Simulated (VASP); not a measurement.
Here is a VASP 6.6.1 calculation.

INCAR

```
SYSTEM = BaTe
  ALGO = Normal
  EDIFF = 1E-6
  ENCUT = 520
  GGA = PS
  ISIF = 2
  ISMEAR = 0
  LASPH = .True.
  LCHARG = .False.
  LREAL = .False.
  LWAVE = .False.
  NBANDS = 15
  NELM = 60
  PREC = Accurate
  SIGMA = 0.05
```

File KPOINTS:

```
k-points
0
Gamma
  8 8 8
  0 0 0
```

File POSCAR:

```
BaTe
1.0
    0.0000000000      3.4938740236      3.4938740236
    3.4938740236      0.0000000000      3.4938740236
    3.4938740236      3.4938740236      0.0000000000
Ba Te
1 1
Direct
    0.5000000000      0.5000000000      0.5000000000
    0.0000000000      0.0000000000      0.0000000000
```

Potentials or basis: VASP PAW PBE potentials, release 64 (Ba_sv, Te).

The run is started by

```bash
$ cat potpaw_PBE.64/Ba_sv/POTCAR potpaw_PBE.64/Te/POTCAR > POTCAR
$ mpirun -np 1 vasp_std > vasp.out
```

(1) Predict the pressure.

(2) What does it give for the band gap on the k mesh?

Results:

(1) -0.3 GPa.

(2) 1.42 eV (least direct gap 1.81 eV).

Caveat: the PAW data sets were made with another functional, which shifts forces and pressure a little; spin-orbit coupling is left out, which moves the levels of the heavy elements.

Run time: the PBEsol single point behind this (2 atoms in its input) took 69 s (wall time) on one MPI rank of virtual AMD Turin. The host was shared with other jobs, which can slow a run.
